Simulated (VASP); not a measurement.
# MgS (Imm2) in VASP: single point with r2SCAN

Aim: the single point of MgS with r2SCAN.

Everything below comes from runs of VASP 6.6.1. Logs are shortened: lines on timing, memory, paths and dates and some standing lists are left out, and cuts for length are marked.

### 1 The cell of the first run

The structure is orthorhombic, space group Imm2 (No. 44). Conventional cell: a = 3.843 Å, b = 4.199 Å, c = 5.939 Å, α = 90.00°, β = 90.00°, γ = 90.00°. Mg (site symmetry mm2) has 4 S at 2.48 to 2.53 Å within 3.3 Å. Within 3.3 Å of S (site symmetry mm2) lie 4 Mg at 2.48 to 2.53 Å.

### 2 Single point, r2SCAN

Input file POSCAR:

```
MgS
1.0
    4.1992488108      0.0000000000      0.0000000000
    0.0000000000      5.9386345926      0.0000000000
    0.0000000000      0.0000000000      3.8428122105
Mg S
2 2
Direct
    0.0000000000      0.0066853331      0.0000000000
    0.5000000000      0.5066853331      0.5000000000
    0.5000000000      0.2433146669      0.0000000000
    0.0000000000      0.7433146669      0.5000000000
```

Input file INCAR.step1:

```
SYSTEM = MgS
  ALGO = Normal
  EDIFF = 1E-5
  ENCUT = 660
  GGA = PE
  GGA_COMPAT = .FALSE.
  ISMEAR = 0
  LASPH = .TRUE.
  LCHARG = .FALSE.
  LREAL = .FALSE.
  LWAVE = .TRUE.
  NBANDS = 16
  NELM = 120
  PREC = Accurate
  SIGMA = 0.02
```

Input file INCAR.step2:

```
SYSTEM = MgS
  ALGO = Normal
  EDIFF = 1E-6
  ENCUT = 660
  GGA_COMPAT = .FALSE.
  ISIF = 2
  ISMEAR = 0
  ISTART = 1
  LASPH = .TRUE.
  LCHARG = .FALSE.
  LMIXTAU = .TRUE.
  LREAL = .FALSE.
  LWAVE = .FALSE.
  METAGGA = R2SCAN
  NBANDS = 16
  NELM = 120
  PREC = Accurate
  SIGMA = 0.02
```

Input file KPOINTS:

```
k-points
0
G
  6 4 6
  0 0 0
```

Potentials or basis: VASP PAW PBE potentials, release 64 (Mg, S).

Launch:

```console
cat potpaw_PBE.64/Mg/POTCAR potpaw_PBE.64/S/POTCAR > POTCAR
cp INCAR.step1 INCAR
mpirun -np 1 vasp_std > vasp.out
cp INCAR.step2 INCAR
mpirun -np 1 vasp_std > vasp.out
```

OUTCAR:

```text
SYSTEM = MgS
   EDIFF = 1E-6
   ENCUT = 660
   ISIF = 2
   ISMEAR = 0
   ISTART = 1
   LASPH = .TRUE.
   LREAL = .FALSE.
   METAGGA = R2SCAN
   NELM = 120
   PREC = Accurate

 ion  position               nearest neighbor table
   1  0.000  0.007  0.000-   4 2.48   4 2.48   3 2.53   3 2.53
   2  0.500  0.507  0.500-   3 2.48   3 2.48   4 2.53   4 2.53
   3  0.500  0.243  0.000-   2 2.48   2 2.48   1 2.53   1 2.53
   4  0.000  0.743  0.500-   1 2.48   1 2.48   2 2.53   2 2.53

  LATTYP: Found a simple orthorhombic cell.
 ALAT       =     3.8428122105
 B/A-ratio  =     1.0927541032
 C/A-ratio  =     1.5453876659

  Lattice vectors:

 A1 = (   0.0000000000,   0.0000000000,   3.8428122105)
 A2 = (   4.1992488108,   0.0000000000,   0.0000000000)
 A3 = (   0.0000000000,   5.9386345926,   0.0000000000)

Analysis of symmetry for initial positions (statically):
=====================================================================
 Subroutine PRICEL returns following result:

  LATTYP: Found a body centered orthorhombic cell.
 ALAT       =     3.8428122105
 B/A-ratio  =     1.0927541032
 C/A-ratio  =     1.5453876659

  Lattice vectors:

 A1 = (  -2.0996244054,  -2.9693172963,  -1.9214061053)
 A2 = (   2.0996244054,  -2.9693172963,   1.9214061053)
 A3 = (  -2.0996244054,   2.9693172963,   1.9214061053)

   2 primitive cells build up your supercell.

 Routine SETGRP: Setting up the symmetry group for a
 simple orthorhombic supercell.

 Subroutine GETGRP returns: Found  4 space group operations
 (whereof  4 operations were pure point group operations)
 out of a pool of  8 trial point group operations.

The static configuration has the point symmetry C_2v.

Analysis of symmetry for dynamics (positions and initial velocities):
=====================================================================
 Subroutine PRICEL returns following result:

  LATTYP: Found a body centered orthorhombic cell.
 ALAT       =     3.8428122105
 B/A-ratio  =     1.0927541032
 C/A-ratio  =     1.5453876659

  Lattice vectors:

 A1 = (  -2.0996244054,  -2.9693172963,  -1.9214061053)
 A2 = (   2.0996244054,  -2.9693172963,   1.9214061053)
 A3 = (  -2.0996244054,   2.9693172963,   1.9214061053)

   2 primitive cells build up your supercell.

 Routine SETGRP: Setting up the symmetry group for a
 simple orthorhombic supercell.
[... 104 lines left out ...]
   NELM   =    120;   NELMIN=  2; NELMDL=  0     # of ELM steps
   EDIFF  = 0.1E-05   stopping-criterion for ELM
   LREAL  =      F    real-space projection
   EDIFFG = 0.1E-04   stopping-criterion for IOM
   NSW    =      0    number of steps for IOM
   IBRION =     -1    ionic relax: 0-MD 1-quasi-New 2-CG
   NFREE  =      0    steps in history (QN), initial steepest desc. (CG)
   ISIF   =      2    stress and relaxation
   ISYM   =      2    0-nonsym 1-usesym 2-fastsym
   POTIM  = 0.5000    time-step for ionic-motion
   TEBEG  =    0.0;   TEEND  =   0.0 temperature during run
   PSTRESS=    0.0 pullay stress
   NELECT =      16.0000    total number of electrons
   NUPDOWN=      -1.0000    fix difference up-down
   EMIN   =  10.00;   EMAX   =-10.00  energy-range for DOS
   EFERMI =   0.00;   METHOD = LEGACY
   ISMEAR =     0;   SIGMA  =   0.02  broadening in eV -4-tet -1-fermi 0-gaus
   EFERMI_NEDOS =   21; number of points for ismear=-14 and -15
   IALGO  =     38    algorithm
   IMIX   =      4    mixing-type and parameters
     AMIX     =   0.40;   BMIX     =  1.00
     AMIX_MAG =   1.60;   BMIX_MAG =  1.00
  volume/ion in A,a.u.               =      23.96       161.68
  Fermi-wavevector in a.u.,A,eV,Ry     =   0.901458  1.703509 11.056465  0.812627
  Thomas-Fermi vector in A             =   2.024542
   LORBIT       =      0    0 simple, 1 ext, 2 COOP (PROOUT), +10 PAW based schemes
   METAGGA = R2SCAN    functional components
   LHFCALC =     F    Hartree Fock is set to
   AEXX    =    0.0000 exact exchange contribution
   IVDW    =     0    specifies the selected vdW correction
   LEPSILON=     F    determine dielectric tensor
   LRPA    =     F    only Hartree local field effects (RPA)
 non-spin polarized calculation
 Gauss-broadening in eV      SIGMA  =   0.02
  energy-cutoff  :      660.00
  volume of cell :       95.83
 maximum number of plane-waves:      3716
 NGX is ok and might be reduce to    36

 number of electron      16.0000000 magnetization

 Free energy of the ion-electron system (eV)
  ---------------------------------------------------
  ext. energy  EPLUGINS =         0.00000000
  ---------------------------------------------------
  free energy    TOTEN  =       -30.75337765 eV

  energy without entropy =      -30.75337765  energy(sigma->0) =      -30.75337765

 E-fermi :   0.9030     XC(G=0):  -8.5644

 val. band max:        0.7953967414   @ k =   0.0000   0.0000   0.0000
 cond. band min:       4.2020788375   @ k =   0.0000   0.0000   0.0000
 fundamental gap:      3.4066820961
 Fermi energy:         0.9029615296

 k-point     1 :       0.0000    0.0000    0.0000
  band No.  band energies     occupation
      1     -11.1013      2.00000
      2     -10.3331      2.00000
      3      -2.3430      2.00000
      4      -0.7317      2.00000
      5       0.0107      2.00000
      6       0.2719      2.00000
[... 433 lines left out ...]
      3      -2.4006      2.00000
      4      -2.4006      2.00000
      5      -0.1072      2.00000
      6      -0.1072      2.00000
[... 8 lines left out ...]
     15       9.8465      0.00000
     16       9.8465      0.00000

 [... further k-points ...]

------------------------ aborting loop because EDIFF is reached ----------------------------------------

  FORCE on cell =-STRESS in cart. coord.  units (eV):
  Direction    XX          YY          ZZ          XY          YZ          ZX
  --------------------------------------------------------------------------------------
  -------------------------------------------------------------------------------------
  Total       -3.4659636     -2.5984361      0.1554013      0.0000000      0.0000000      0.0000000
  in kB      -57.9464993    -43.4425435      2.5981126      0.0000000      0.0000000      0.0000000
  external PRESSURE =     -32.9303100 kB  Pullay stress =       0.0000000 kB

 VOLUME and BASIS-vectors are now :
 -----------------------------------------------------------------------------
  energy-cutoff  :      660.00
  volume of cell :       95.83
      direct lattice vectors                 reciprocal lattice vectors
     4.199248811  0.000000000  0.000000000     0.238137830  0.000000000  0.000000000
     0.000000000  5.938634593  0.000000000     0.000000000  0.168388875  0.000000000
     0.000000000  0.000000000  3.842812210     0.000000000  0.000000000  0.260226091

 POSITION                                       TOTAL-FORCE (eV/Angst)
 -----------------------------------------------------------------------------------
      0.00000      0.03970      0.00000        -0.000000     -0.017683     -0.000000
      2.09962      3.00902      1.92141        -0.000000     -0.017683     -0.000000
      2.09962      1.44496      0.00000         0.000000      0.017683      0.000000
      0.00000      4.41427      1.92141         0.000000      0.017683      0.000000
 -----------------------------------------------------------------------------------
    total drift:                                0.000000      0.001288     -0.000001

  FREE ENERGIE OF THE ION-ELECTRON SYSTEM (eV)
  ---------------------------------------------------
  free  energy   TOTEN  =       -30.7533776457 eV

  energy  without entropy=      -30.7533776457  energy(sigma->0) =      -30.75337765
```

OSZICAR.step1:

```text
N       E                     dE             d eps       ncg     rms          rms(c)
DAV:   1     0.719757841089E+02    0.71976E+02   -0.69617E+03  1536   0.973E+02
DAV:   2    -0.106941727973E+02   -0.82670E+02   -0.75218E+02  2240   0.146E+02
DAV:   3    -0.178357571963E+02   -0.71416E+01   -0.71111E+01  2088   0.462E+01
DAV:   4    -0.179271656564E+02   -0.91408E-01   -0.91395E-01  1856   0.637E+00
DAV:   5    -0.179288338942E+02   -0.16682E-02   -0.16682E-02  2040   0.876E-01    0.557E+00
DAV:   6    -0.168952959992E+02    0.10335E+01   -0.15991E+00  1640   0.577E+00    0.423E+00
DAV:   7    -0.168246603562E+02    0.70636E-01   -0.36767E-01  1840   0.280E+00    0.316E+00
DAV:   8    -0.168410549934E+02   -0.16395E-01   -0.42540E-02  1592   0.140E+00    0.202E+00
DAV:   9    -0.168382114495E+02    0.28435E-02   -0.44393E-03  1792   0.445E-01    0.569E-01
DAV:  10    -0.168385470839E+02   -0.33563E-03   -0.13752E-03  1936   0.169E-01    0.665E-02
DAV:  11    -0.168387273377E+02   -0.18025E-03   -0.15028E-04  1680   0.676E-02    0.589E-02
DAV:  12    -0.168387385746E+02   -0.11237E-04   -0.12153E-05  1784   0.199E-02    0.345E-02
DAV:  13    -0.168387392354E+02   -0.66080E-06   -0.50338E-06  1312   0.123E-02
   1 F= -.16838739E+02 E0= -.16838739E+02  d E =-.324403E-25
```

Run time: 4.9 min. Hardware: 1 thread of Intel Xeon (Emerald Rapids), shared host; peak memory 0.3 GiB.

What came out:

- Free energy: -30.7534 eV
- Pressure: -3.3 GPa
- Largest force: 0.018 eV/Å
- Band gap on the k mesh: 3.41 eV

Forces on the atoms (eV/Å):
```
Mg   0.000 -0.018  0.000
Mg   0.000 -0.018  0.000
S    0.000  0.018  0.000
S    0.000  0.018  0.000
```

Levels at points of the mesh, in eV from the valence-band top:
```
           k point  band 4  band 5  band 6  band 7  band 8  band 9  band 10  band 11  band 12  band 13
(0.00, 0.00, 0.00)   -1.53   -0.78   -0.52   -0.44    0.00    3.41     3.94     6.23     7.55     8.20
(0.50, 0.00, 0.00)   -2.68   -1.80   -1.80   -0.27   -0.27    6.83     6.83     7.06     7.06     7.87
(0.00, 0.50, 0.00)   -2.07   -1.08   -1.08   -0.42   -0.42    5.02     5.02     6.97     6.97     8.18
(0.50, 0.50, 0.00)   -3.38   -0.74   -0.74   -0.26   -0.26    5.32     5.32     7.70     7.70     8.53
(0.00, 0.00, 0.50)   -2.65   -1.66   -1.66   -0.76   -0.76    6.36     6.36     6.75     6.75     7.79
(0.50, 0.00, 0.50)   -2.93   -1.38   -1.38   -1.37   -1.37    3.96     3.96     5.73     5.73    11.11
(0.00, 0.50, 0.50)   -3.23   -0.79   -0.79   -0.74   -0.74    5.05     5.05     7.54     7.54     7.55
(0.50, 0.50, 0.50)   -2.49   -2.04   -2.04   -1.58   -1.58    5.41     5.41     7.81     7.81     8.24
```

Caveat: the stress differs along the axes, from -6 to 0 GPa; the PAW data sets were made with another functional, which shifts forces and pressure a little.
